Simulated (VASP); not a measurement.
# GaSb in VASP: further runs

GaSb is run at these levels: PBE+D3(BJ); tasks: single point.

Program: VASP 6.6.1. These are calculated values, not measurements. Logs are shortened: lines on timing, memory, paths and dates and some standing lists are left out, and cuts for length are marked.

### Step 1. The cell of the first run

The cell holds a slab with vacuum, 4 atoms: a = 4.349 Å, b = 4.349 Å, c = 18.910 Å, α = 90.00°, β = 90.00°, γ = 120.00°.

### Step 2. Single point, PBE+D3(BJ) (layers slid over each other)

Contents of INCAR:

```
ALGO = Normal ; DIPOL = 0.5 0.5 0.415
EDIFF = 1E-6 ; ENCUT = 400
GGA = PE ; GGA_COMPAT = F
IDIPOL = 3 ; ISIF = 2
ISMEAR = 0 ; IVDW = 12
LASPH = T ; LCHARG = F
LDIPOL = T ; LREAL = F
LWAVE = F ; NBANDS = 26
NELM = 120 ; NELMDL = -8
PREC = Accurate ; SIGMA = 0.05
```

Contents of KPOINTS:

```
k-points
0
Gamma
  6 6 1
```

Contents of POSCAR:

```
GaSb
1.0
    4.3491655207      0.0000000000      0.0000000000
   -2.1745827604      3.7664878262      0.0000000000
    0.0000000000      0.0000000000     18.9102906451
Ga Sb
2 2
Direct
    0.3333333333      0.6666666667      0.2752546442
    0.7777777778      0.2222222222      0.5928142965
    0.6666666667      0.3333333333      0.2379656709
    0.4444444444      0.5555555556      0.5555253232
```

Potentials or basis: VASP PAW PBE potentials, release 64 (Ga_d, Sb).

Started as:

```bash
> cat potpaw_PBE.64/Ga_d/POTCAR potpaw_PBE.64/Sb/POTCAR > POTCAR
> mpirun -np 1 vasp_std > vasp.out
```

OUTCAR:

```text
EDIFF = 1E-6
   ENCUT = 400
   GGA = PE
   ISIF = 2
   ISMEAR = 0
   IVDW = 12
   LASPH = T
   LREAL = F
   NELM = 120
   NELMDL = -8
   PREC = Accurate
 IVDW          = 12

 ion  position               nearest neighbor table
   1  0.333  0.667  0.275-   3 2.61   3 2.61   3 2.61
   2  0.778  0.222  0.593-   4 2.61   4 2.61   4 2.61
   3  0.667  0.333  0.238-   1 2.61   1 2.61   1 2.61
   4  0.444  0.556  0.556-   2 2.61   2 2.61   2 2.61

  LATTYP: Found a hexagonal cell.
 ALAT       =     4.3491655207
 C/A-ratio  =     4.3480273526

  Lattice vectors:

 A1 = (   4.3491655207,   0.0000000000,   0.0000000000)
 A2 = (  -2.1745827604,   3.7664878262,   0.0000000000)
 A3 = (   0.0000000000,   0.0000000000,  18.9102906451)

Analysis of symmetry for initial positions (statically):
=====================================================================
 Subroutine PRICEL returns:
 Original cell was already a primitive cell.

 Routine SETGRP: Setting up the symmetry group for a
 hexagonal supercell.

 Subroutine GETGRP returns: Found  2 space group operations
 (whereof  2 operations were pure point group operations)
 out of a pool of 24 trial point group operations.

The static configuration has the point symmetry C_1h.

Analysis of symmetry for dynamics (positions and initial velocities):
=====================================================================
 Subroutine PRICEL returns:
 Original cell was already a primitive cell.

 Routine SETGRP: Setting up the symmetry group for a
 hexagonal supercell.

 Subroutine GETGRP returns: Found  2 space group operations
 (whereof  2 operations were pure point group operations)
 out of a pool of 24 trial point group operations.

The dynamic configuration has the point symmetry C_1h.

 Subroutine INISYM returns: Found  2 space group operations
 (whereof  2 operations are pure point group operations),
 and found     1 'primitive' translations

----------------------------------------------------------------------------------------

                                     Primitive cell

  volume of cell :     309.7710

  direct lattice vectors                    reciprocal lattice vectors
     4.349165521  0.000000000  0.000000000     0.229929166  0.132749666  0.000000000
    -2.174582760  3.766487826  0.000000000     0.000000000  0.265499332  0.000000000
     0.000000000  0.000000000 18.910290645     0.000000000  0.000000000  0.052881260

  length of vectors
     4.349165521  4.349165521 18.910290645     0.265499332  0.265499332  0.052881260

  position of ions in fractional coordinates (direct lattice)
     0.333333333  0.666666667  0.275254644
     0.777777778  0.222222222  0.592814297
     0.666666667  0.333333333  0.237965671
     0.444444444  0.555555556  0.555525323

  ion indices of the primitive-cell ions
   primitive index   ion index
                 1           1
                 2           2
                 3           3
                 4           4

----------------------------------------------------------------------------------------

 KPOINTS: k-points

Automatic generation of k-mesh.
 Grid dimensions read from file:
 generate k-points for:    6    6    1

 Generating k-lattice:

  Cartesian coordinates                     Fractional coordinates (reciprocal lattice)
     0.038321528  0.022124944  0.000000000     0.166666667 -0.000000000  0.000000000
     0.000000000  0.044249889  0.000000000     0.000000000  0.166666667  0.000000000
     0.000000000  0.000000000  0.052881260     0.000000000  0.000000000  1.000000000

  Length of vectors
     0.044249889  0.044249889  0.052881260

  Shift w.r.t. Gamma in fractional coordinates (k-lattice)
     0.000000000  0.000000000  0.000000000

 Subroutine IBZKPT returns following result:
 ===========================================

 Found     13 irreducible k-points:

 Following reciprocal coordinates:
            Coordinates               Weight
  0.000000  0.000000  0.000000      1.000000
  0.166667 -0.000000  0.000000      4.000000
 -0.166667  0.166667  0.000000      2.000000
  0.333333 -0.000000  0.000000      4.000000
 -0.333333  0.333333  0.000000      2.000000
  0.500000 -0.000000  0.000000      2.000000
  0.500000  0.500000  0.000000      1.000000
  0.166667  0.166667  0.000000      2.000000
 -0.166667  0.333333  0.000000      4.000000
  0.333333  0.166667  0.000000      4.000000
 -0.166667  0.500000  0.000000      4.000000
  0.500000  0.333333  0.000000      4.000000
  0.333333  0.333333  0.000000      2.000000
   k-points           NKPTS =     13   k-points in BZ     NKDIM =     13   number of bands    NBANDS=     26
   number of dos      NEDOS =    301   number of ions     NIONS =      4
   total plane-waves  NPLWV =  98784
   dimension x,y,z NGX =    28 NGY =   28 NGZ =  126
   dimension x,y,z NGXF=    56 NGYF=   56 NGZF=  252
   ions per type =               2   2
   NGX,Y,Z   is equivalent  to a cutoff of  10.70, 10.70, 11.08 a.u.
   NGXF,Y,Z  is equivalent  to a cutoff of  21.41, 21.41, 22.15 a.u.
 SYSTEM =  unknown system
   PREC   = accura    normal or accurate (medium, high low for compatibility)
   ISTART =      0    job   : 0-new  1-cont  2-samecut
   ICHARG =      2    charge: 1-file 2-atom 10-const
   ISPIN  =      1    spin polarized calculation?
   LNONCOLLINEAR =      F non collinear calculations
   LSORBIT =      F    spin-orbit coupling
   LASPH  =      T    aspherical Exc in radial PAW
   ENCUT  =  400.0 eV  29.40 Ry    5.42 a.u.   7.09  7.09 30.84*2*pi/ulx,y,z
   NELM   =    120;   NELMIN=  2; NELMDL= -8     # of ELM steps
   EDIFF  = 0.1E-05   stopping-criterion for ELM
   LREAL  =      F    real-space projection
   EDIFFG = 0.1E-04   stopping-criterion for IOM
   NSW    =      0    number of steps for IOM
   IBRION =     -1    ionic relax: 0-MD 1-quasi-New 2-CG
   NFREE  =      0    steps in history (QN), initial steepest desc. (CG)
   ISIF   =      2    stress and relaxation
   ISYM   =      2    0-nonsym 1-usesym 2-fastsym
   POTIM  = 0.5000    time-step for ionic-motion
   TEBEG  =    0.0;   TEEND  =   0.0 temperature during run
   PSTRESS=    0.0 pullay stress
   NELECT =      36.0000    total number of electrons
   NUPDOWN=      -1.0000    fix difference up-down
   EMIN   =  10.00;   EMAX   =-10.00  energy-range for DOS
   EFERMI =   0.00;   METHOD = LEGACY
   ISMEAR =     0;   SIGMA  =   0.05  broadening in eV -4-tet -1-fermi 0-gaus
   EFERMI_NEDOS =   21; number of points for ismear=-14 and -15
   IALGO  =     38    algorithm
   IMIX   =      4    mixing-type and parameters
     AMIX     =   0.40;   BMIX     =  1.00
     AMIX_MAG =   1.60;   BMIX_MAG =  1.00
  volume/ion in A,a.u.               =      77.44       522.61
  Fermi-wavevector in a.u.,A,eV,Ry     =   0.798906  1.509713  8.683919  0.638250
  Thomas-Fermi vector in A             =   1.905907
   LORBIT       =      0    0 simple, 1 ext, 2 COOP (PROOUT), +10 PAW based schemes
   GGA     = PE    functional components
   LHFCALC =     F    Hartree Fock is set to
   AEXX    =    0.0000 exact exchange contribution
   IVDW    =    12    specifies the selected vdW correction
   LEPSILON=     F    determine dielectric tensor
   LRPA    =     F    only Hartree local field effects (RPA)
 non-spin polarized calculation
 Gauss-broadening in eV      SIGMA  =   0.05
  energy-cutoff  :      400.00
  volume of cell :      309.77
 maximum number of plane-waves:      5661
   NGX = 15   NGY = 15   NGZ = 61

 number of electron      36.0000001 magnetization

 dipolmoment           0.000000      0.000000     -0.094028 electrons x Angstroem

 Free energy of the ion-electron system (eV)
  ---------------------------------------------------
  ext. energy  EPLUGINS =         0.00000000
  ---------------------------------------------------
  free energy    TOTEN  =       -13.16718311 eV

  energy without entropy =      -13.16718311  energy(sigma->0) =      -13.16718311

 E-fermi :  -1.0444     XC(G=0):  -4.4075

 val. band max:       -1.2412758838   @ k =   0.0000   0.0000   0.0000
 cond. band min:      -0.8520820856   @ k =   0.0000   0.0000   0.0000
 fundamental gap:      0.3891937982
 Fermi energy:        -1.0443986582

 k-point     1 :       0.0000    0.0000    0.0000
  band No.  band energies     occupation
      1     -16.3566      2.00000
      2     -16.3013      2.00000
      3     -16.3013      2.00000
      4     -16.2363      2.00000
      5     -16.2363      2.00000
      6     -15.8254      2.00000
[... 18 lines left out ...]
     25       2.9732      0.00000
     26       2.9733      0.00000

 k-point     2 :       0.1667   -0.0000    0.0000
  band No.  band energies     occupation
      1     -16.3521      2.00000
      2     -16.3052      2.00000
      3     -16.3014      2.00000
      4     -16.2388      2.00000
      5     -16.2321      2.00000
      6     -15.8209      2.00000
[... 18 lines left out ...]
     25       3.3227      0.00000
     26       3.3400      0.00000

 k-point     3 :      -0.1667    0.1667    0.0000
  band No.  band energies     occupation
      1     -16.3521      2.00000
      2     -16.3052      2.00000
      3     -16.3014      2.00000
      4     -16.2389      2.00000
      5     -16.2320      2.00000
      6     -15.8209      2.00000
[... 253 lines left out ...]
 k-point    12 :       0.5000    0.3333    0.0000
  band No.  band energies     occupation
      1     -16.3362      2.00000
      2     -16.3183      2.00000
      3     -16.3031      2.00000
      4     -16.2456      2.00000
      5     -16.2202      2.00000
      6     -15.8050      2.00000
[... 18 lines left out ...]
     25       4.1946      0.00000
     26       4.7215      0.00000

 k-point    13 :       0.3333    0.3333    0.0000
  band No.  band energies     occupation
      1     -16.3294      2.00000
      2     -16.3234      2.00000
      3     -16.3043      2.00000
      4     -16.2460      2.00000
      5     -16.2193      2.00000
      6     -15.7982      2.00000
[... 18 lines left out ...]
     25       4.6763      0.00000
     26       4.8742      0.00000

------------------------ aborting loop because EDIFF is reached ----------------------------------------

 vacuum level on the upper side and lower side of the slab       (xc-potential included)        -0.695         0.281

 Edisp (eV)   -0.63928

 E8    (eV) :    -0.3058

  FORCE on cell =-STRESS in cart. coord.  units (eV):
  Direction    XX          YY          ZZ          XY          YZ          ZX
  --------------------------------------------------------------------------------------
  -------------------------------------------------------------------------------------
  Total      -0.09950    -0.10268    -0.44542    -0.00275     0.00504    -0.00873
  in kB      -0.51465    -0.53108    -2.30379    -0.01423     0.02607    -0.04516
  external pressure =       -1.12 kB  Pullay stress =        0.00 kB

 VOLUME and BASIS-vectors are now :
 -----------------------------------------------------------------------------
  energy-cutoff  :      400.00
  volume of cell :      309.77
      direct lattice vectors                 reciprocal lattice vectors
     4.349165521  0.000000000  0.000000000     0.229929166  0.132749666  0.000000000
    -2.174582760  3.766487826  0.000000000     0.000000000  0.265499332  0.000000000
     0.000000000  0.000000000 18.910290645     0.000000000  0.000000000  0.052881260

 POSITION                                       TOTAL-FORCE (eV/Angst)
 -----------------------------------------------------------------------------------
     -0.00000      2.51099      5.20515         0.001056     -0.000610      0.057443
      2.89944      0.83700     11.21029         0.000512     -0.000295      0.006637
      2.17458      1.25550      4.50000         0.000649     -0.000375      0.001750
      0.72486      2.09249     10.50515        -0.002217      0.001280     -0.065830
 -----------------------------------------------------------------------------------
    total drift:                                0.000239     -0.000140      0.000861

  FREE ENERGIE OF THE ION-ELECTRON SYSTEM (eV)
  ---------------------------------------------------
  free  energy   TOTEN  =       -13.8064649016 eV

  energy  without entropy=      -13.8064649010  energy(sigma->0) =      -13.80646490

 vacuum level on the upper side and lower side of the slab         2.677         3.715
```

Run time: 1.9 min. Hardware: 1 thread of Intel Xeon 8481C, shared host; peak memory 0.32 GiB.

Results:

```
Free energy                : -13.8065 eV
Largest force              : 0.066 eV/Å
Band gap on the k mesh     : 0.39 eV
Dispersion energy per atom : -0.160 eV
```

Forces on the atoms (eV/Å):
```
Ga   0.001 -0.001  0.057
Ga   0.001  0.000  0.007
Sb   0.001  0.000  0.002
Sb  -0.002  0.001 -0.066
```

Levels at points of the mesh, in eV from the valence-band top:
| k point | band 15 | band 16 | band 17 | band 18 | band 19 | band 20 | band 21 | band 22 |
| --- | --- | --- | --- | --- | --- | --- | --- | --- |
| (0.00, 0.00, 0.00) | -0.53 | -0.53 | 0.00 | 0.00 | 0.39 | 0.92 | 2.31 | 3.25 |
| (0.50, 0.00, 0.00) | -1.87 | -1.34 | -1.12 | -0.58 | 0.73 | 1.29 | 1.77 | 2.31 |
| (0.50, 0.50, 0.00) | -1.87 | -1.34 | -1.12 | -0.58 | 0.75 | 1.28 | 1.77 | 2.31 |

Caveat: the cell differs from its parent crystal (layers slid over each other); semilocal functionals underestimate gaps, and a narrow one can read as zero; spin-orbit coupling is left out, which moves the levels of the heavy elements.

### Step 3. Single point, PBE+D3(BJ) (layers slid over each other)

Contents of INCAR:

```
ALGO = Normal
DIPOL = 0.5 0.5 0.368
EDIFF = 1E-6
ENCUT = 400
GGA = PE
GGA_COMPAT = F
IDIPOL = 3
ISIF = 2
ISMEAR = 0
IVDW = 12
LASPH = T
LCHARG = T
LDIPOL = T
LELF = T
LREAL = F
LVACPOTAV = T
LVHAR = T
LWAVE = F
NBANDS = 26
NELM = 120
NELMDL = -8
PREC = Accurate
SIGMA = 0.05
```

KPOINTS is that of step 2.

Contents of POSCAR:

```
GaSb
1.0
    4.3491655207      0.0000000000      0.0000000000
   -2.1745827604      3.7664878262      0.0000000000
    0.0000000000      0.0000000000     18.9102906451
Ga Sb
2 2
Direct
    0.3333333333      0.6666666667      0.2752546442
    1.1111111111     -0.1111111111      0.4976280281
    0.6666666667      0.3333333333      0.2379656709
    0.7777777778      0.2222222222      0.4603390549
```

Potentials or basis: VASP PAW PBE potentials, release 64 (Ga_d, Sb).

Started as:

```bash
> cat potpaw_PBE.64/Ga_d/POTCAR potpaw_PBE.64/Sb/POTCAR > POTCAR
> mpirun -np 1 vasp_std > vasp.out
```

Run time: 2.1 min. Hardware: 1 thread of Intel Xeon 8481C, shared host; peak memory 0.32 GiB.

The run converged. Its results:

* Free energy: -13.9643 eV
* Largest force: 0.205 eV/Å
* Band gap on the k mesh: 0.32 eV (least direct gap 0.47 eV)
* Dispersion energy per atom: -0.201 eV

Forces on the atoms (eV/Å):
```
Ga   0.030 -0.017  0.157
Ga  -0.039  0.022  0.107
Sb  -0.089  0.052 -0.093
Sb   0.098 -0.057 -0.171
```

Levels at points of the mesh, in eV from the valence-band top:
```csv
k point,band 16,band 17,band 18,band 19,band 20,band 21
"(0.00, 0.00, 0.00)",-0.61,-0.30,-0.28,0.33,0.61,2.32
"(0.50, 0.00, 0.00)",-1.67,-1.46,-0.81,0.67,1.12,1.63
"(0.50, 0.50, 0.00)",-1.63,-1.62,-0.48,0.32,1.13,1.75
```

Caveat: the cell differs from its parent crystal (layers slid over each other); semilocal functionals underestimate gaps, and a narrow one can read as zero; spin-orbit coupling is left out, which moves the levels of the heavy elements.

(Part 1 of 2 ends here.)
